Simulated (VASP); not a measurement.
# ZnS (F-43m) in VASP: a series of runs

Runs on ZnS. Level: PBEsol. Tasks: elastic constants.

Program: VASP 6.6.1. These are calculated values, not measurements. Logs are shortened: lines on timing, memory, paths and dates and some standing lists are left out, and cuts for length are marked.

### 1 The cell of the first run

The structure is cubic, space group F-43m (No. 216). The conventional cell has a = 5.334 Å, b = 5.334 Å, c = 5.334 Å, α = 90.00°, β = 90.00°, γ = 90.00°. Zn (site symmetry -43m) has 4 S at 2.31 Å within 3.1 Å. S (site symmetry -43m) has 4 Zn at 2.31 Å within 3.1 Å.

### 2 Elastic constants, PBEsol

INCAR reads:

```
SYSTEM = ZnS
ALGO = Normal
EDIFF = 1E-8
ENCUT = 600
GGA = PS
IBRION = 6
ISIF = 3
ISMEAR = 0
LASPH = .TRUE.
LCHARG = .TRUE.
LREAL = .FALSE.
LWAVE = .FALSE.
NELM = 60
NFREE = 2
NSW = 1
POTIM = 0.015
PREC = Accurate
SIGMA = 0.01
```

KPOINTS reads:

```
k-points
0
G
  8 8 8
  0 0 0
```

POSCAR reads:

```
ZnS
1.0
    0.0000000000      2.6671900989      2.6671900989
    2.6671900989      0.0000000000      2.6671900989
    2.6671900989      2.6671900989      0.0000000000
Zn S
1 1
Direct
    0.7500000000      0.7500000000      0.7500000000
    0.0000000000      0.0000000000      0.0000000000
```

Potentials or basis: VASP PAW PBE potentials, release 64 (Zn, S).

Command:

```
$ cat potpaw_PBE.64/Zn/POTCAR potpaw_PBE.64/S/POTCAR > POTCAR
$ mpirun -np 1 vasp_std > vasp.out
```

OUTCAR:

```text
SYSTEM = ZnS
   EDIFF = 1E-8
   ENCUT = 600
   GGA = PS
   IBRION = 6
   ISIF = 3
   ISMEAR = 0
   LASPH = .TRUE.
   LREAL = .FALSE.
   NELM = 60
   NFREE = 2
   NSW = 1
   POTIM = 0.015
   PREC = Accurate

 ion  position               nearest neighbor table
   1  0.750  0.750  0.750-   2 2.31   2 2.31   2 2.31   2 2.31
   2  0.000  0.000  0.000-   1 2.31   1 2.31   1 2.31   1 2.31

  LATTYP: Found a face centered cubic cell.
 ALAT       =     5.3343801978

  Lattice vectors:

 A1 = (   0.0000000000,   2.6671900989,   2.6671900989)
 A2 = (   2.6671900989,   0.0000000000,   2.6671900989)
 A3 = (   2.6671900989,   2.6671900989,   0.0000000000)

Analysis of symmetry for initial positions (statically):
=====================================================================
 Subroutine PRICEL returns:
 Original cell was already a primitive cell.

 Routine SETGRP: Setting up the symmetry group for a
 face centered cubic supercell.

 Subroutine GETGRP returns: Found 24 space group operations
 (whereof 24 operations were pure point group operations)
 out of a pool of 48 trial point group operations.

The static configuration has the point symmetry T_d .

Analysis of symmetry for dynamics (positions and initial velocities):
=====================================================================
 Subroutine PRICEL returns:
 Original cell was already a primitive cell.

 Routine SETGRP: Setting up the symmetry group for a
 face centered cubic supercell.

 Subroutine GETGRP returns: Found 24 space group operations
 (whereof 24 operations were pure point group operations)
 out of a pool of 48 trial point group operations.

The dynamic configuration has the point symmetry T_d .

 Subroutine INISYM returns: Found 24 space group operations
 (whereof 24 operations are pure point group operations),
 and found     1 'primitive' translations

----------------------------------------------------------------------------------------

                                     Primitive cell

  volume of cell :      37.9483

  direct lattice vectors                    reciprocal lattice vectors
     0.000000000  2.667190099  2.667190099    -0.187463203  0.187463203  0.187463203
     2.667190099  0.000000000  2.667190099     0.187463203 -0.187463203  0.187463203
     2.667190099  2.667190099  0.000000000     0.187463203  0.187463203 -0.187463203

  length of vectors
     3.771976411  3.771976411  3.771976411     0.324695793  0.324695793  0.324695793

  position of ions in fractional coordinates (direct lattice)
     0.750000000  0.750000000  0.750000000
     0.000000000  0.000000000  0.000000000

  ion indices of the primitive-cell ions
   primitive index   ion index
                 1           1
                 2           2

----------------------------------------------------------------------------------------

 KPOINTS: k-points

Automatic generation of k-mesh.
 Grid dimensions read from file:
 generate k-points for:    8    8    8

 Generating k-lattice:

  Cartesian coordinates                     Fractional coordinates (reciprocal lattice)
    -0.023432900  0.023432900  0.023432900     0.125000000  0.000000000  0.000000000
     0.023432900 -0.023432900  0.023432900     0.000000000  0.125000000  0.000000000
     0.023432900  0.023432900 -0.023432900     0.000000000  0.000000000  0.125000000

  Length of vectors
     0.040586974  0.040586974  0.040586974

  Shift w.r.t. Gamma in fractional coordinates (k-lattice)
     0.000000000  0.000000000  0.000000000

 Subroutine IBZKPT returns following result:
 ===========================================

 Found     29 irreducible k-points:

 Following reciprocal coordinates:
            Coordinates               Weight
  0.000000  0.000000  0.000000      1.000000
  0.125000  0.000000  0.000000      8.000000
  0.250000  0.000000  0.000000      8.000000
  0.375000  0.000000  0.000000      8.000000
  0.500000  0.000000  0.000000      4.000000
  0.125000  0.125000  0.000000      6.000000
[... 16 lines left out ...]
  0.500000  0.250000  0.125000     48.000000
 -0.375000  0.250000  0.125000     24.000000
 [... further k-points ...]
   k-points           NKPTS =     29   k-points in BZ     NKDIM =     29   number of bands    NBANDS=     13
   number of dos      NEDOS =    301   number of ions     NIONS =      2
   total plane-waves  NPLWV =  27000
   dimension x,y,z NGX =    30 NGY =   30 NGZ =   30
   dimension x,y,z NGXF=    60 NGYF=   60 NGZF=   60
   ions per type =               1   1
   NGX,Y,Z   is equivalent  to a cutoff of  13.22, 13.22, 13.22 a.u.
[... 37 lines left out ...]
   LHFCALC =     F    Hartree Fock is set to
   AEXX    =    0.0000 exact exchange contribution
   IVDW    =     0    specifies the selected vdW correction
   LEPSILON=     F    determine dielectric tensor
   LRPA    =     F    only Hartree local field effects (RPA)
 finite differences with symmetry
 non-spin polarized calculation
 Gauss-broadening in eV      SIGMA  =   0.01
  energy-cutoff  :      600.00
  volume of cell :       37.95
 maximum number of plane-waves:      1283
   NGX = 15   NGY = 15   NGZ = 15

--------------------------------------- Ionic step        1  -------------------------------------------

 number of electron      18.0000001 magnetization

 Free energy of the ion-electron system (eV)
  ---------------------------------------------------
  ext. energy  EPLUGINS =         0.00000000
  ---------------------------------------------------
  free energy    TOTEN  =        -7.58655550 eV

  energy without entropy =       -7.58655550  energy(sigma->0) =       -7.58655550

------------------------ aborting loop because EDIFF is reached ----------------------------------------

  FORCE on cell =-STRESS in cart. coord.  units (eV):
  Direction    XX          YY          ZZ          XY          YZ          ZX
  --------------------------------------------------------------------------------------
  -------------------------------------------------------------------------------------
  Total        0.2885109      0.2885109      0.2885109      0.0000000      0.0000000      0.0000000
  in kB       12.1809406     12.1809406     12.1809406      0.0000000      0.0000000      0.0000000
  external PRESSURE =      12.1809406 kB  Pullay stress =       0.0000000 kB
[... 89 lines left out ...]
  FREE ENERGIE OF THE ION-ELECTRON SYSTEM (eV)
  ---------------------------------------------------
  free  energy   TOTEN  =        -7.5792293317 eV

  energy  without entropy=       -7.5792293317  energy(sigma->0) =       -7.57922933

 E-fermi :   2.3651     XC(G=0):  -9.9629

 val. band max:        2.2583453404   @ k =   0.0000   0.0000   0.0000
 cond. band min:       4.3216048227   @ k =   0.0000   0.0000   0.0000
 fundamental gap:      2.0632594823
 Fermi energy:         2.3650931948

 k-point     1 :       0.0000    0.0000    0.0000
  band No.  band energies     occupation
      1     -11.0855      2.00000
      2      -4.2377      2.00000
      3      -4.2284      2.00000
      4      -4.2284      2.00000
      5      -3.7066      2.00000
      6      -3.7013      2.00000
      7       2.2031      2.00000
      8       2.2583      2.00000
      9       2.2583      2.00000
     10       4.3216      0.00000
     11       8.5303      0.00000
     12       8.5333      0.00000
     13       8.5333      0.00000
[... 356 lines left out ...]
      2      -4.1067      2.00000
      3      -4.0354      2.00000
      4      -3.7691      2.00000
      5      -3.6905      2.00000
      6      -3.4226      2.00000
      7      -2.8420      2.00000
      8      -0.2391      2.00000
      9       0.7086      2.00000
     10       7.1182      0.00000
     11       8.0594      0.00000
     12      10.0762      0.00000
     13      11.2104      0.00000

 [... further k-points ...]

[... ionic steps 4 to 14 ...]

--------------------------------------- Ionic step       15  -------------------------------------------

 number of electron      18.0000001 magnetization

------------------------ aborting loop because EDIFF is reached ----------------------------------------
[... 67 lines left out ...]
--------------------------------------- Ionic step       17  -------------------------------------------

 number of electron      18.0000001 magnetization

 Free energy of the ion-electron system (eV)
  ---------------------------------------------------
  ext. energy  EPLUGINS =         0.00000000
  ---------------------------------------------------
  free energy    TOTEN  =        -7.58582901 eV

  energy without entropy =       -7.58582901  energy(sigma->0) =       -7.58582901

 E-fermi :   2.5017     XC(G=0): -10.0333

 val. band max:        2.3973065593   @ k =   0.0000   0.0000   0.0000
 cond. band min:       4.5324147456   @ k =   0.0000   0.0000   0.0000
 fundamental gap:      2.1351081862
 Fermi energy:         2.5016987394

 k-point     1 :       0.0000    0.0000    0.0000
  band No.  band energies     occupation
      1     -11.0513      2.00000
      2      -4.1661      2.00000
      3      -4.1539      2.00000
      4      -4.1415      2.00000
      5      -3.6077      2.00000
      6      -3.6076      2.00000
      7       2.3711      2.00000
      8       2.3850      2.00000
      9       2.3973      2.00000
     10       4.5324      0.00000
     11       8.6560      0.00000
     12       8.6625      0.00000
     13       8.6707      0.00000
[... 397 lines left out ...]
  FREE ENERGIE OF THE ION-ELECTRON SYSTEM (eV)
  ---------------------------------------------------
  free  energy   TOTEN  =        -7.5858290098 eV

  energy  without entropy=       -7.5858290098  energy(sigma->0) =       -7.58582901

 INTERNAL STRAIN TENSORS FROM STRAINED CELLS
 ============================================

 INTERNAL STRAIN TENSOR FOR ION    1 for displacements in x,y,z  (eV/Angst):
          X           Y           Z          XY          YZ          ZX
  --------------------------------------------------------------------------------
  x    -0.00000     0.00000    -0.00000    -0.00000     6.64678    -0.00000
  y    -0.00000     0.00000     0.00000    -0.00000     0.00000     6.64829
  z    -0.00000     0.00000     0.00000     6.64836     0.00000    -0.00000

 INTERNAL STRAIN TENSORS FROM DISPLACED ATOMS
 ============================================

 INTERNAL STRAIN TENSOR FOR ION    1 for displacements in x,y,z  (eV/Angst):
          X           Y           Z          XY          YZ          ZX
  --------------------------------------------------------------------------------
  x    -0.00000     0.00000     0.00000     0.00000     6.65008     0.00000
  y    -0.00000     0.00000    -0.00000     0.00000     0.00000     6.65008
  z     0.00000     0.00000    -0.00000     6.65008     0.00000     0.00000

 INTERNAL STRAIN TENSOR FOR ION    2 for displacements in x,y,z  (eV/Angst):
          X           Y           Z          XY          YZ          ZX
  --------------------------------------------------------------------------------
  x     0.00000     0.00000     0.00000     0.00000    -6.65242     0.00000
  y     0.00000    -0.00000     0.00000     0.00000     0.00000    -6.65242
  z     0.00000     0.00000     0.00000    -6.65242     0.00000     0.00000

 Eigenvectors and eigenvalues of the dynamical matrix
 ----------------------------------------------------

   1 f  =    8.562089 THz    53.797190 2PiTHz  285.600537 cm-1    35.409938 meV
             X         Y         Z           dx          dy          dz
      4.000785  4.000785  4.000785    -0.539277   -0.195774    0.000000
      0.000000  0.000000  0.000000     0.769893    0.279495    0.000000
[... 21 lines left out ...]
   6 f/i=    0.001063 THz     0.006681 2PiTHz    0.035470 cm-1     0.004398 meV
             X         Y         Z           dx          dy          dz
      4.000785  4.000785  4.000785    -0.077439    0.815387    0.000000
      0.000000  0.000000  0.000000    -0.054242    0.571144    0.000000

--------------------------------------------------------------------------------------------------------

 ELASTIC MODULI CONTR FROM IONIC RELAXATION (kBar)
 Direction    XX          YY          ZZ          XY          YZ          ZX
 --------------------------------------------------------------------------------
 XX          -0.0000      0.0000      0.0000     -0.0000      0.0000      0.0000
 YY           0.0000     -0.0000      0.0000     -0.0000     -0.0000     -0.0000
 ZZ           0.0000      0.0000     -0.0000      0.0000     -0.0000      0.0000
 XY          -0.0000     -0.0000      0.0000   -289.3883      0.0000      0.0000
 YZ           0.0000     -0.0000     -0.0000      0.0000   -289.3883      0.0000
 ZX           0.0000     -0.0000      0.0000      0.0000      0.0000   -289.3883
 --------------------------------------------------------------------------------

 TOTAL ELASTIC MODULI (kBar)
 Direction    XX          YY          ZZ          XY          YZ          ZX
 --------------------------------------------------------------------------------
 XX        1107.6823    692.3208    692.3208      0.0000      0.0000     -0.0000
 YY         692.3208   1107.6823    692.3208     -0.0000      0.0000     -0.0000
 ZZ         692.3208    692.3208   1107.6823      0.0000      0.0000      0.0000
 XY           0.0000     -0.0000      0.0000    485.2866      0.0000      0.0000
 YZ           0.0000      0.0000      0.0000      0.0000    485.2866      0.0000
 ZX          -0.0000     -0.0000      0.0000      0.0000      0.0000    485.2866
 --------------------------------------------------------------------------------
```

Run time: 17 min. Hardware: 1 thread of Oxide Virtual Turin-like, shared host; peak memory 0.28 GiB.

Results:

```
Elastic constants C11, C12, C44                         : 112, 70, 49 GPa
Voigt bulk modulus                                      : 84 GPa
Highest phonon frequency at Γ, LO-TO splitting left out : 286 cm⁻¹
```

Phonon frequencies in cm⁻¹ (negative: imaginary):
| q point | frequencies |
| --- | --- |
| (0.000, 0.000, 0.000) | 0 0 0 286 286 286 |

Elastic tensor in Voigt notation (GPa, in the Cartesian axes of the cell as first typed):
```
112  70  70   0   0   0
 70 112  70   0   0   0
 70  70 112   0   0   0
  0   0   0  49   0   0
  0   0   0   0  49   0
  0   0   0   0   0  49
```

Clamped-ion elastic tensor (GPa):
```
112  70  70   0   0   0
 70 112  70   0   0   0
 70  70 112   0   0   0
  0   0   0  77   0   0
  0   0   0   0  77   0
  0   0   0   0   0  77
```

Pressure term: the cell is under a pressure of 1.2 GPa, the mean of the first three numbers on OUTCAR's first "in kB" line. VASP's IBRION = 6 tables leave the pressure out of the nine constants of the upper-left block (C11, C12, …, C33). This is a convention, and it matters only for a stressed cell: the moduli and the test of stability need the slopes of stress against strain, which include it. So 1.2 GPa was added to those nine, and the others, such as C44, are unchanged. That makes C11 112 GPa in place of 111, and the Voigt bulk modulus 84 GPa in place of 83. The table in the OUTCAR excerpt is as VASP printed it.

Caveat: the cell is under stress, which shifts elastic constants; the PAW data sets were made with another functional, which shifts forces and pressure a little.

### 3 Elastic constants, PBEsol

This run uses another cell than the first one, of 19.20 Å³/atom.

INCAR reads:

```
SYSTEM = ZnS
ALGO = Normal
EDIFF = 1E-8
ENCUT = 600
GGA = PS
IBRION = 6
ISIF = 3
ISMEAR = 0
LASPH = .True.
LCHARG = .False.
LREAL = .False.
LWAVE = .False.
NBANDS = 16
NELM = 100
NFREE = 2
NSW = 1
POTIM = 0.015
PREC = Accurate
SIGMA = 0.01
```

KPOINTS reads:

```
k-points
0
Gamma
  8 8 8
  0 0 0
```

POSCAR reads:

```
ZnS
1.0
    0.0000000000      2.6777713895      2.6777713895
    2.6777713895      0.0000000000      2.6777713895
    2.6777713895      2.6777713895      0.0000000000
Zn S
1 1
Direct
    0.7500000000      0.7500000000      0.7500000000
    0.0000000000      0.0000000000      0.0000000000
```

Potentials or basis: VASP PAW PBE potentials, release 64 (Zn, S).

Command:

```
$ cat potpaw_PBE.64/Zn/POTCAR potpaw_PBE.64/S/POTCAR > POTCAR
$ mpirun -np 1 vasp_std > vasp.out
```

It took 26 min on 1 thread of Oxide Virtual Turin-like, shared host; peak memory 0.3 GiB.

It converged, with:

```yaml
Elastic_constants_C11_C12_C44: 108, 66, 48 GPa
Voigt_bulk_modulus: 80 GPa
Highest_phonon_frequency_at_Γ_LO-TO_splitting_left_out: 280 cm⁻¹
```

Phonon frequencies in cm⁻¹ (negative: imaginary):
```csv
q point,frequencies
"(0.000, 0.000, 0.000)",0 0 0 280 280 280
```

Elastic tensor in Voigt notation (GPa, in the Cartesian axes of the cell as first typed):
```
108  66  66   0   0   0
 66 108  66   0   0   0
 66  66 108   0   0   0
  0   0   0  48   0   0
  0   0   0   0  48   0
  0   0   0   0   0  48
```

Clamped-ion elastic tensor (GPa):
```
108  66  66   0   0   0
 66 108  66   0   0   0
 66  66 108   0   0   0
  0   0   0  74   0   0
  0   0   0   0  74   0
  0   0   0   0   0  74
```

Caveat: the PAW data sets were made with another functional, which shifts forces and pressure a little.
